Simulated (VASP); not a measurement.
Here is a VASP 6.6.1 calculation.

File INCAR:

```
  PREC = Accurate
  ENCUT = 500
  EDIFF = 1E-6
  ISMEAR = 0
  SIGMA = 0.2
  LREAL = False
  LASPH = True
  NELM = 120
  ALGO = Normal
  ISIF = 2
  LWAVE = False
  LCHARG = False
  GGA = PE
  NBANDS = 23
  GGA_COMPAT = False
```

Contents of KPOINTS:

```
regular mesh
0
Gamma
  7 7 3
```

Contents of POSCAR:

```
SiW2
1.0
    2.7847136458      0.0000000000      0.0000000000
   -1.3923568229      2.4116327596      0.0000000000
    0.0000000000      0.0000000000      7.6121067689
Si W
1 2
Direct
    0.0000000000      0.0000000000      0.5000000000
    0.0000000000      0.0000000000      0.1690598395
    0.0000000000      0.0000000000      0.8309401605
```

Potentials or basis: VASP PAW PBE potentials, release 64 (Si, W_sv).

Launch:

```bash
$ cat potpaw_PBE.64/Si/POTCAR potpaw_PBE.64/W_sv/POTCAR > POTCAR
$ mpirun -np 1 vasp_std > vasp.out
```

**Question.** Estimate the band gap on the k mesh.

**Answer.** Zero (bands 16 and 17 overlap by 1.20 eV).

**Question.** Estimate the pressure.

**Answer.** 0.7 GPa.

**Question.** What does it give for the largest force?

**Answer.** 0.051 eV/Å.

Stress tensor (GPa, compression positive):
```
0.69 0.00 0.00
0.00 0.69 0.00
0.00 0.00 0.81
```

Caveat: the k points lie up to 0.37 Å⁻¹ apart, too coarse for converged energies and pressures of a metal; spin-orbit coupling is left out, which moves the levels of the heavy elements.

The PBE single point behind this (3 atoms in its input) took 15 s of wall time on one MPI rank of Intel Xeon (Emerald Rapids). The host was shared, so the time is rough.
